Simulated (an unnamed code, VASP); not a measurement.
Al: VASP beside the unnamed code

```
CELL_PARAMETERS angstrom
0.00000 1.96469 1.96469
1.96469 0.00000 1.96469
1.96469 1.96469 0.00000
ATOMIC_POSITIONS crystal
Al 0.00000 0.00000 0.00000
```

Alike in both runs: task single point; functional LDA; k mesh 22 × 22 × 22; occupations fermi-dirac, width 0.1 eV; no spin polarisation.

|  | VASP | unnamed code |
| --- | --- | --- |
| version | VASP 6.6.1 | unnamed code |
| potentials or method | VASP PAW LDA potentials, release 64 (Al), cutoff 520 eV | plane waves (420 eV) with PAW, scalar-relativistic |
| valence electrons in the cell | 3 | 3 |

The unnamed code gave:

* pressure (GPa): 3.8

Problem. What did VASP give for the same quantities?

Solution. Pressure (GPa): 3.9.

LDA's correlation is that of Perdew and Zunger in VASP and of Perdew and Wang (1992) in the unnamed code.
